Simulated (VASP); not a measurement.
# AcAs (P6_3/mmc) in VASP: single point with PBEsol

Aim: the single point of AcAs with PBEsol.

Program: VASP 6.6.1. These are calculated values, not measurements. Logs are shortened: lines on timing, memory, paths and dates and some standing lists are left out, and cuts for length are marked.

### Step 1. The cell of the first run

It takes space group P6_3/mmc (No. 194, hexagonal). Conventional cell: a = 5.335 Å, b = 5.335 Å, c = 6.317 Å, α = 90.00°, β = 90.00°, γ = 120.00°. Ac (site symmetry -6m2) has 5 As at 3.08 to 3.16 Å within 4.1 Å. As (site symmetry -6m2) has 5 Ac at 3.08 to 3.16 Å within 4.1 Å.

### Step 2. Single point, PBEsol

The input, POSCAR:

```
AcAs
1.0
    5.3351377524      0.0000000001      0.0000000000
   -2.6675688763      4.6203648262      0.0000000000
    0.0000000000      0.0000000000      6.3168420689
Ac As
2 2
Direct
    0.6666666667      0.3333333333      0.0626000000
    0.3333333333      0.6666666667      0.5626000000
    0.6666666667      0.3333333333      0.5626000000
    0.3333333333      0.6666666667      0.0626000000
```

The input, INCAR.step1:

```
SYSTEM = AcAs
ALGO = Normal
EDIFF = 1E-6
ENCUT = 520
GGA = PS
ISIF = 2
ISMEAR = 0
LASPH = .True.
LCHARG = .True.
LMAXMIX = 6
LREAL = .False.
LWAVE = .False.
NBANDS = 24
NELM = 100
PREC = Accurate
SIGMA = 0.05
```

The input, KPOINTS.step1:

```
k-points
0
Gamma
  8 8 6
  0 0 0
```

The input, INCAR.step2:

```
SYSTEM = AcAs
ALGO = Normal
EDIFF = 1E-6
ENCUT = 520
GGA = PS
ICHARG = 11
ISIF = 2
ISMEAR = -5
LASPH = .True.
LCHARG = .False.
LMAXMIX = 6
LORBIT = 11
LREAL = .False.
LWAVE = .False.
NBANDS = 24
NEDOS = 2001
NELM = 100
PREC = Accurate
SIGMA = 0.05
```

The input, KPOINTS.step2:

```
k-points
0
Gamma
  12 12 9
  0 0 0
```

Potentials or basis: VASP PAW PBE potentials, release 64 (Ac, As).

The run is started by

```console
$ cat potpaw_PBE.64/Ac/POTCAR potpaw_PBE.64/As/POTCAR > POTCAR
$ cp INCAR.step1 INCAR
$ cp KPOINTS.step1 KPOINTS
$ mpirun -np 1 vasp_std > vasp.out
$ cp INCAR.step2 INCAR
$ cp KPOINTS.step2 KPOINTS
$ mpirun -np 1 vasp_std > vasp.out
```

OUTCAR:

```text
SYSTEM = AcAs
   EDIFF = 1E-6
   ENCUT = 520
   GGA = PS
   ICHARG = 11
   ISIF = 2
   ISMEAR = -5
   LASPH = .True.
   LORBIT = 11
   LREAL = .False.
   NELM = 100
   PREC = Accurate

 ion  position               nearest neighbor table
   1  0.667  0.333  0.063-   4 3.08   4 3.08   4 3.08   3 3.16   3 3.16
   2  0.333  0.667  0.563-   3 3.08   3 3.08   3 3.08   4 3.16   4 3.16
   3  0.667  0.333  0.563-   2 3.08   2 3.08   2 3.08   1 3.16   1 3.16
   4  0.333  0.667  0.063-   1 3.08   1 3.08   1 3.08   2 3.16   2 3.16

  LATTYP: Found a hexagonal cell.
 ALAT       =     5.3351377524
 C/A-ratio  =     1.1840073044

  Lattice vectors:

 A1 = (   5.3351377524,   0.0000000001,   0.0000000000)
 A2 = (  -2.6675688763,   4.6203648262,   0.0000000000)
 A3 = (   0.0000000000,   0.0000000000,   6.3168420689)

Analysis of symmetry for initial positions (statically):
=====================================================================
 Subroutine PRICEL returns:
 Original cell was already a primitive cell.

 Routine SETGRP: Setting up the symmetry group for a
 hexagonal supercell.

 Subroutine GETGRP returns: Found 24 space group operations
 (whereof  6 operations were pure point group operations)
 out of a pool of 24 trial point group operations.

The static configuration has the point symmetry C_3v.
 The point group associated with its full space group is D_6h.

Analysis of symmetry for dynamics (positions and initial velocities):
=====================================================================
 Subroutine PRICEL returns:
 Original cell was already a primitive cell.

 Routine SETGRP: Setting up the symmetry group for a
 hexagonal supercell.

 Subroutine GETGRP returns: Found 24 space group operations
 (whereof  6 operations were pure point group operations)
 out of a pool of 24 trial point group operations.

The dynamic configuration has the point symmetry C_3v.
 The point group associated with its full space group is D_6h.

 Subroutine INISYM returns: Found 24 space group operations
 (whereof  6 operations are pure point group operations),
 and found     1 'primitive' translations

----------------------------------------------------------------------------------------

                                     Primitive cell

  volume of cell :     155.7119

  direct lattice vectors                    reciprocal lattice vectors
     5.335137752  0.000000000  0.000000000     0.187436585  0.108216563  0.000000000
    -2.667568876  4.620364826  0.000000000    -0.000000000  0.216433125  0.000000000
     0.000000000  0.000000000  6.316842069     0.000000000  0.000000000  0.158306950

  length of vectors
     5.335137752  5.335137752  6.316842069     0.216433125  0.216433125  0.158306950

  position of ions in fractional coordinates (direct lattice)
     0.666666667  0.333333333  0.062600000
     0.333333333  0.666666667  0.562600000
     0.666666667  0.333333333  0.562600000
     0.333333333  0.666666667  0.062600000

  ion indices of the primitive-cell ions
   primitive index   ion index
                 1           1
                 2           2
                 3           3
                 4           4

----------------------------------------------------------------------------------------

 KPOINTS: k-points

Automatic generation of k-mesh.
 Grid dimensions read from file:
 generate k-points for:   12   12    9

 Generating k-lattice:

  Cartesian coordinates                     Fractional coordinates (reciprocal lattice)
     0.015619715  0.009018047  0.000000000     0.083333333  0.000000000  0.000000000
    -0.000000000  0.018036094  0.000000000     0.000000000  0.083333333  0.000000000
     0.000000000  0.000000000  0.017589661     0.000000000  0.000000000  0.111111111

  Length of vectors
     0.018036094  0.018036094  0.017589661

  Shift w.r.t. Gamma in fractional coordinates (k-lattice)
     0.000000000  0.000000000  0.000000000

 TETIRR: Found   1248 inequivalent tetrahedra from     7776

 Subroutine IBZKPT returns following result:
 ===========================================

 Found     95 irreducible k-points:

 Following reciprocal coordinates:
            Coordinates               Weight
  0.000000  0.000000  0.000000      1.000000
  0.083333 -0.000000  0.000000      6.000000
  0.166667 -0.000000  0.000000      6.000000
  0.250000  0.000000  0.000000      6.000000
  0.333333 -0.000000  0.000000      6.000000
  0.416667 -0.000000  0.000000      6.000000
[... 16 lines left out ...]
  0.250000  0.000000  0.111111     12.000000
  0.333333 -0.000000  0.111111     12.000000
 [... further k-points ...]
   k-points           NKPTS =     95   k-points in BZ     NKDIM =     95   number of bands    NBANDS=     24
   number of dos      NEDOS =   2001   number of ions     NIONS =      4
   total plane-waves  NPLWV =  76800
   dimension x,y,z NGX =    40 NGY =   40 NGZ =   48
   dimension x,y,z NGXF=    80 NGYF=   80 NGZF=   96
   ions per type =               2   2
   NGX,Y,Z   is equivalent  to a cutoff of  12.46, 12.46, 12.63 a.u.
   NGXF,Y,Z  is equivalent  to a cutoff of  24.93, 24.93, 25.27 a.u.
 SYSTEM =  AcAs
   PREC   = accura    normal or accurate (medium, high low for compatibility)
   ISTART =      0    job   : 0-new  1-cont  2-samecut
   ICHARG =     11    charge: 1-file 2-atom 10-const
   ISPIN  =      1    spin polarized calculation?
   LNONCOLLINEAR =      F non collinear calculations
   LSORBIT =      F    spin-orbit coupling
   LASPH  =      T    aspherical Exc in radial PAW
   ENCUT  =  520.0 eV  38.22 Ry    6.18 a.u.   9.92  9.92 11.75*2*pi/ulx,y,z
   NELM   =    100;   NELMIN=  2; NELMDL=  0     # of ELM steps
   EDIFF  = 0.1E-05   stopping-criterion for ELM
   LREAL  =      F    real-space projection
   EDIFFG = 0.1E-04   stopping-criterion for IOM
   NSW    =      0    number of steps for IOM
   IBRION =     -1    ionic relax: 0-MD 1-quasi-New 2-CG
   NFREE  =      0    steps in history (QN), initial steepest desc. (CG)
   ISIF   =      2    stress and relaxation
   ISYM   =      2    0-nonsym 1-usesym 2-fastsym
   POTIM  = 0.5000    time-step for ionic-motion
   TEBEG  =    0.0;   TEEND  =   0.0 temperature during run
   PSTRESS=    0.0 pullay stress
   NELECT =      32.0000    total number of electrons
   NUPDOWN=      -1.0000    fix difference up-down
   EMIN   =  10.00;   EMAX   =-10.00  energy-range for DOS
   EFERMI =   0.00;   METHOD = LEGACY
   ISMEAR =    -5;   SIGMA  =   0.05  broadening in eV -4-tet -1-fermi 0-gaus
   EFERMI_NEDOS =   21; number of points for ismear=-14 and -15
   IALGO  =     38    algorithm
   IMIX   =      4    mixing-type and parameters
     AMIX     =   0.40;   BMIX     =  1.00
     AMIX_MAG =   1.60;   BMIX_MAG =  1.00
  volume/ion in A,a.u.               =      38.93       262.70
  Fermi-wavevector in a.u.,A,eV,Ry     =   0.966090  1.825645 12.698720  0.933330
  Thomas-Fermi vector in A             =   2.095862
   LORBIT       =     11    0 simple, 1 ext, 2 COOP (PROOUT), +10 PAW based schemes
   GGA     = PS    functional components
   LHFCALC =     F    Hartree Fock is set to
   AEXX    =    0.0000 exact exchange contribution
   IVDW    =     0    specifies the selected vdW correction
   LEPSILON=     F    determine dielectric tensor
   LRPA    =     F    only Hartree local field effects (RPA)
 non-spin polarized calculation
 Fermi weights with tetrahedron method with Bloechl corrections
  energy-cutoff  :      520.00
  volume of cell :      155.71
 maximum number of plane-waves:      4218
 NGX is ok and might be reduce to    40

 number of electron      31.9999998 magnetization

 Free energy of the ion-electron system (eV)
  ---------------------------------------------------
  ext. energy  EPLUGINS =         0.00000000
  ---------------------------------------------------
  free energy    TOTEN  =       -23.98115951 eV

  energy without entropy =      -23.98115951  energy(sigma->0) =      -23.98115951

 E-fermi :   3.5917     XC(G=0):  -8.6646

 val. band max:        3.5881431310   @ k =   0.0000   0.0000   0.0000
 cond. band min:       3.8141937738   @ k =   0.3333   0.3333   0.0000
 fundamental gap:      0.2260506427
 Fermi energy:         3.5916564788

 k-point     1 :       0.0000    0.0000    0.0000
  band No.  band energies     occupation
      1     -31.2041      2.00000
      2     -31.1756      2.00000
      3     -11.2483      2.00000
      4     -11.0824      2.00000
      5     -11.0824      2.00000
      6     -10.9056      2.00000
[... 16 lines left out ...]
     23       7.0985      0.00000
     24       8.4607      0.00000

 k-point     2 :       0.0833   -0.0000    0.0000
  band No.  band energies     occupation
      1     -31.2036      2.00000
      2     -31.1759      2.00000
      3     -11.2410      2.00000
      4     -11.0951      2.00000
      5     -11.0868      2.00000
      6     -10.9233      2.00000
[... 16 lines left out ...]
     23       7.2312      0.00000
     24       8.5616      0.00000

 k-point     3 :       0.1667   -0.0000    0.0000
  band No.  band energies     occupation
      1     -31.2020      2.00000
      2     -31.1769      2.00000
      3     -11.2197      2.00000
      4     -11.1295      2.00000
      5     -11.0984      2.00000
      6     -10.9707      2.00000
[... 16 lines left out ...]
     23       7.5743      0.00000
     24       7.7252      0.00000
[... 514 lines left out ...]
 k-point    23 :       0.2500    0.0000    0.1111
  band No.  band energies     occupation
      1     -31.1990      2.00000
      2     -31.1791      2.00000
      3     -11.2491      2.00000
      4     -11.1081      2.00000
      5     -11.1074      2.00000
      6     -11.0624      2.00000
[... 16 lines left out ...]
     23       7.7996      0.00000
     24       7.9353      0.00000

 k-point    24 :       0.3333   -0.0000    0.1111
  band No.  band energies     occupation
      1     -31.1964      2.00000
      2     -31.1809      2.00000
      3     -11.2732      2.00000
      4     -11.1358      2.00000
      5     -11.1216      2.00000
      6     -11.0814      2.00000
[... 16 lines left out ...]
     23       7.3895      0.00000
     24       7.7167      0.00000

 [... further k-points ...]

------------------------ aborting loop because EDIFF is reached ----------------------------------------

  FORCE on cell =-STRESS in cart. coord.  units (eV):
  Direction    XX          YY          ZZ          XY          YZ          ZX
  --------------------------------------------------------------------------------------
  -------------------------------------------------------------------------------------
  Total        0.0359455      0.0359455      0.0686850     -0.0000000     -0.0000000     -0.0000000
  in kB        0.3698561      0.3698561      0.7067250     -0.0000000     -0.0000000     -0.0000000
  external PRESSURE =       0.4821457 kB  Pullay stress =       0.0000000 kB

 VOLUME and BASIS-vectors are now :
 -----------------------------------------------------------------------------
  energy-cutoff  :      520.00
  volume of cell :      155.71
      direct lattice vectors                 reciprocal lattice vectors
     5.335137752  0.000000000  0.000000000     0.187436585  0.108216563  0.000000000
    -2.667568876  4.620364826  0.000000000    -0.000000000  0.216433125  0.000000000
     0.000000000  0.000000000  6.316842069     0.000000000  0.000000000  0.158306950

 POSITION                                       TOTAL-FORCE (eV/Angst)
 -----------------------------------------------------------------------------------
      2.66757      1.54012      0.39543         0.000000     -0.000000      0.000000
     -0.00000      3.08024      3.55386        -0.000000     -0.000000     -0.000000
      2.66757      1.54012      3.55386         0.000000      0.000000     -0.000000
     -0.00000      3.08024      0.39543        -0.000000      0.000000     -0.000000
 -----------------------------------------------------------------------------------
    total drift:                                0.000000     -0.000000     -0.000001

  FREE ENERGIE OF THE ION-ELECTRON SYSTEM (eV)
  ---------------------------------------------------
  free  energy   TOTEN  =       -23.9811595132 eV

  energy  without entropy=      -23.9811595132  energy(sigma->0) =      -23.98115951

 total charge

# of ion       s       p       d       f       tot
--------------------------------------------------
    1        2.067   5.614   0.538   0.082   8.302
    2        2.067   5.614   0.538   0.082   8.302
    3        1.215   1.630   0.006   0.000   2.851
    4        1.215   1.630   0.006   0.000   2.851
--------------------------------------------------
tot          6.565  14.487   1.089   0.164  22.305
```

Run time: 5 min. Hardware: 1 thread of Intel Xeon Platinum 8375C at 2.90GHz (Ice Lake), shared host; peak memory 0.53 GiB.

Results:

| Item | Value |
| --- | --- |
| Valence electrons inside the program's atomic spheres | Ac 8.30; As 2.85 |

Caveat: the PAW data sets were made with another functional, which shifts forces and pressure a little; spin-orbit coupling is left out, which moves the levels of the heavy elements.
